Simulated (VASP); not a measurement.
# ZrNi (Cmcm) in VASP: single point with LDA

Aim: the single point of ZrNi with LDA.

Program: VASP 6.6.1. These are calculated values, not measurements. Logs are shortened: lines on timing, memory, paths and dates and some standing lists are left out, and cuts for length are marked.

**1. The cell of the first run**

Symmetry: Cmcm, No. 63, orthorhombic system. The conventional cell has a = 3.268 Å, b = 9.937 Å, c = 4.101 Å, α = 90.00°, β = 90.00°, γ = 90.00°. Zr (site symmetry m2m) has 7 Ni at 2.68 to 2.77 Å and 8 Zr at 3.27 to 3.44 Å within 3.5 Å. Ni (site symmetry m2m) has 4 Ni at 2.62 to 3.27 Å and 7 Zr at 2.68 to 2.77 Å within 3.5 Å.

**2. Single point, LDA, collinear spin, ferromagnetic start**

Contents of INCAR:

```
ALGO = Normal
EDIFF = 1E-7
ENCUT = 520
GGA = CA
ISIF = 2
ISMEAR = -1
ISPIN = 2
LASPH = T
LCHARG = T
LELF = T
LMAXMIX = 4
LORBIT = 11
LREAL = F
LVHAR = T
LWAVE = F
MAGMOM = 0 0 0.5 0.5
NBANDS = 34
NELM = 150
NUPDOWN = 1.0
PREC = Accurate
SIGMA = 0.08
```

Contents of KPOINTS:

```
k-points
0
Gamma
  8 8 6
```

Contents of POSCAR:

```
ZrNi
1.0
    1.6340000000     -4.9685000000      0.0000000000
    1.6340000000      4.9685000000      0.0000000000
    0.0000000000      0.0000000000      4.1010000000
Zr Ni
2 2
Direct
    0.6391000000      0.3609000000      0.2500000000
    0.3609000000      0.6391000000      0.7500000000
    0.9183000000      0.0817000000      0.2500000000
    0.0817000000      0.9183000000      0.7500000000
```

Potentials or basis: VASP PAW LDA potentials, release 64 (Zr_sv, Ni).

Started as:

```bash
cat potpaw_LDA.64/Zr_sv/POTCAR potpaw_LDA.64/Ni/POTCAR > POTCAR
mpirun -np 1 vasp_std > vasp.out
```

OUTCAR:

```text
EDIFF = 1E-7
   ENCUT = 520
   GGA = CA
   ISIF = 2
   ISMEAR = -1
   ISPIN = 2
   LASPH = T
   LORBIT = 11
   LREAL = F
   NELM = 150
   NUPDOWN = 1.0
   PREC = Accurate

 ion  position               nearest neighbor table
   1  0.639  0.361  0.250-   4 2.68   4 2.68   4 2.68   4 2.68   3 2.74   3 2.74   3 2.77   2 3.43
                             2 3.43   2 3.43   2 3.43   2 3.44   2 3.44
   2  0.361  0.639  0.750-   3 2.68   3 2.68   3 2.68   3 2.68   4 2.74   4 2.74   4 2.77   1 3.43
                             1 3.43   1 3.43   1 3.43   1 3.44   1 3.44
   3  0.918  0.082  0.250-   4 2.62   4 2.62   2 2.68   2 2.68   2 2.68   2 2.68   1 2.74   1 2.74
                             1 2.77
   4  0.082  0.918  0.750-   3 2.62   3 2.62   1 2.68   1 2.68   1 2.68   1 2.68   2 2.74   2 2.74
                             2 2.77

  LATTYP: Found a base centered orthorhombic cell.
 ALAT       =     3.2680000000
 B/A-ratio  =     3.0406976744
 C/A-ratio  =     1.2548959608

  Lattice vectors:

 A1 = (   1.6340000000,  -4.9685000000,   0.0000000000)
 A2 = (   1.6340000000,   4.9685000000,   0.0000000000)
 A3 = (   0.0000000000,   0.0000000000,   4.1010000000)

Analysis of symmetry for initial positions (statically):
=====================================================================
 Subroutine PRICEL returns:
 Original cell was already a primitive cell.

 Routine SETGRP: Setting up the symmetry group for a
 base centered orthorhombic supercell.

 Subroutine GETGRP returns: Found  8 space group operations
 (whereof  4 operations were pure point group operations)
 out of a pool of  8 trial point group operations.

The static configuration has the point symmetry C_2h.
 The point group associated with its full space group is D_2h.

Analysis of symmetry for dynamics (positions and initial velocities):
=====================================================================
 Subroutine PRICEL returns:
 Original cell was already a primitive cell.

 Routine SETGRP: Setting up the symmetry group for a
 base centered orthorhombic supercell.

 Subroutine GETGRP returns: Found  8 space group operations
 (whereof  4 operations were pure point group operations)
 out of a pool of  8 trial point group operations.

The dynamic configuration has the point symmetry C_2h.
 The point group associated with its full space group is D_2h.

Analysis of structural, dynamic, and magnetic symmetry:
=====================================================================
 Subroutine PRICEL returns:
[... 139 lines left out ...]
   GGA     = CA    functional components
   LHFCALC =     F    Hartree Fock is set to
   AEXX    =    0.0000 exact exchange contribution
   IVDW    =     0    specifies the selected vdW correction
   LEPSILON=     F    determine dielectric tensor
   LRPA    =     F    only Hartree local field effects (RPA)
 spin polarized calculation
  energy-cutoff  :      520.00
  volume of cell :       66.59
 maximum number of plane-waves:      1812
   NGX = 19   NGY = 19   NGZ = 15

 number of electron      44.0000001 magnetization       1.0000000

 Free energy of the ion-electron system (eV)
  ---------------------------------------------------
  ext. energy  EPLUGINS =         0.00000000
  ---------------------------------------------------
  free energy    TOTEN  =       -33.51085603 eV

  energy without entropy =      -33.43031876  energy(sigma->0) =      -33.47058740

 E-fermi :   8.9734     XC(G=0): -12.1589

 val. band max:        9.4032162092   @ k =   0.0000   0.0000   0.1667
 cond. band min:       8.9772621832   @ k =   0.1250   0.1250   0.5000
 fundamental gap:     -0.4259540260
 Fermi energy:         9.4143853680

 spin component 1

 k-point     1 :       0.0000    0.0000    0.0000
  band No.  band energies     occupation
      1     -39.3952      1.00000
      2     -39.3310      1.00000
      3     -17.7474      1.00000
      4     -17.6819      1.00000
      5     -17.4362      1.00000
      6     -17.3874      1.00000
[... 877 lines left out ...]
     33      17.7863      0.00000
     34      18.0334      0.00000

 [... further k-points ...]

 spin component 2

 k-point     1 :       0.0000    0.0000    0.0000
  band No.  band energies     occupation
      1     -39.2868      1.00000
      2     -39.2232      1.00000
      3     -17.6195      1.00000
      4     -17.5673      1.00000
      5     -17.3237      1.00000
      6     -17.2592      1.00000
[... 877 lines left out ...]
     33      17.9317      0.00000
     34      18.1835      0.00000

 [... further k-points ...]

------------------------ aborting loop because EDIFF is reached ----------------------------------------

  FORCE on cell =-STRESS in cart. coord.  units (eV):
  Direction    XX          YY          ZZ          XY          YZ          ZX
  --------------------------------------------------------------------------------------
  -------------------------------------------------------------------------------------
  Total       -2.8035068     -3.5924978     -3.7794624      0.0000000     -0.0000000      0.0000000
  in kB      -67.4551446    -86.4390491    -90.9376024      0.0000000     -0.0000000      0.0000000
  external PRESSURE =     -81.6105987 kB  Pullay stress =       0.0000000 kB

 VOLUME and BASIS-vectors are now :
 -----------------------------------------------------------------------------
  energy-cutoff  :      520.00
  volume of cell :       66.59
      direct lattice vectors                 reciprocal lattice vectors
     1.634000000 -4.968500000  0.000000000     0.305997552 -0.100633994  0.000000000
     1.634000000  4.968500000  0.000000000     0.305997552  0.100633994  0.000000000
     0.000000000  0.000000000  4.101000000     0.000000000  0.000000000  0.243842965

 POSITION                                       TOTAL-FORCE (eV/Angst)
 -----------------------------------------------------------------------------------
      1.63400     -1.38224      1.02525         0.000000      0.063282     -0.000000
      1.63400      1.38224      3.07575         0.000000     -0.063282      0.000000
      1.63400     -4.15665      1.02525         0.000000     -0.146565     -0.000000
      1.63400      4.15665      3.07575         0.000000      0.146565      0.000000
 -----------------------------------------------------------------------------------
    total drift:                                0.000000     -0.000000      0.000000

  FREE ENERGIE OF THE ION-ELECTRON SYSTEM (eV)
  ---------------------------------------------------
  free  energy   TOTEN  =       -33.5108560330 eV

  energy  without entropy=      -33.4303187627  energy(sigma->0) =      -33.47058740

 total charge

# of ion       s       p       d       tot
------------------------------------------
    1        2.222   5.984   1.590   9.796
    2        2.222   5.984   1.590   9.796
    3        0.600   0.457   8.343   9.400
    4        0.600   0.457   8.343   9.400
--------------------------------------------------
tot          5.645  12.882  19.864  38.391

 magnetization (x)

# of ion       s       p       d       tot
------------------------------------------
    1        0.003   0.013   0.173   0.190
    2        0.003   0.013   0.173   0.190
    3        0.007   0.047   0.102   0.155
    4        0.007   0.047   0.102   0.155
--------------------------------------------------
tot          0.019   0.121   0.550   0.690
```

stdout:

```text
POSCAR found type information on POSCAR ZrNi
 POSCAR found :  2 types and       4 ions
 scaLAPACK will be used
 LDA part: xc-table for (Slater(with rela. corr.)+CA(PZ))
 , standard interpolation
 POSCAR, INCAR and KPOINTS ok, starting setup
 FFT: planning ... GRIDC
 FFT: planning ... GRID_SOFT
 FFT: planning ... GRID
 WAVECAR not read
 entering main loop
```

It took 6.4 min on 1 thread of Intel Xeon 8481C, shared host; peak memory 0.39 GiB.

What came out:

```
Free energy                                           : -33.5109 eV
Pressure                                              : -8.2 GPa
Largest force                                         : 0.147 eV/Å
Net moment                                            : 1.00 μB per cell
Site moments                                          : Zr +0.19; Ni +0.15 μB
Valence electrons inside the program's atomic spheres : Zr 9.80; Ni 9.40
```

Forces in eV/Å, atoms in the order of the input:
```
Zr   0.000  0.063  0.000
Zr   0.000 -0.063  0.000
Ni   0.000 -0.147  0.000
Ni   0.000  0.147  0.000
```

Stress tensor (GPa, compression positive):
```
-6.75  0.00  0.00
 0.00 -8.64  0.00
 0.00  0.00 -9.09
```

Caveat: the cell stands under tension; the total moment is fixed, so each spin has its own Fermi level and the state may be an excited one.
